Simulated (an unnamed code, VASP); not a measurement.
Ge: VASP beside the unnamed code

```
Ge
1.0
     0.00000    2.90934    2.88053
     2.88053    0.00000    2.88053
     2.88053    2.90934    0.00000
Ge
2
Direct
  0.50000 0.50000 0.50000
  0.75000 0.75000 0.75000
```

Change from the starting cell: strain +0.0100 x Voigt [0, 1, 0, 0, 0, 0], atoms carried along.

Alike in both runs: task single point; functional PBE; k mesh 18 × 18 × 18; occupations gaussian, width 0.15 eV; no spin polarisation.

```csv
,VASP,unnamed code
version,VASP 6.6.1,unnamed code
potentials or method,"VASP PAW PBE potentials, release 64 (Ge_d)","scalar-relativistic, plane waves, PAW"
plane-wave cutoff (eV),520,420
valence electrons in the cell,28,28
```

VASP gave:

| Quantity | Value |
| --- | --- |
| gap on the k mesh at the Fermi level (eV) | none |
| pressure (GPa) | -0.7 |
| traceless stress, the component that is largest in VASP (GPa) | -0.45 |

**Question.** Which values does the unnamed code return?

**Answer.** gap on the k mesh at the Fermi level (eV): none; pressure (GPa): -0.6; traceless stress, the component that is largest in VASP (GPa): -0.45.

A gap of «none» marks a metal or a gap that the smearing closes. With one functional, cell and mesh, what is left measures potentials, basis and numerics.

Time and hardware:

- unnamed code: 24 s of wall time on 1 thread of an Arm Neoverse V1, started by `dft run input.yaml --threads 1 --pin off --max-ram 2560MiB --backend cpu --events-out ev --progress --plain --runs-dir out`.

Each run was timed once on a shared host, so it is rough. A run may also have computed things that aren't shown. The unnamed code was a development build. These times show the scale of the cost.
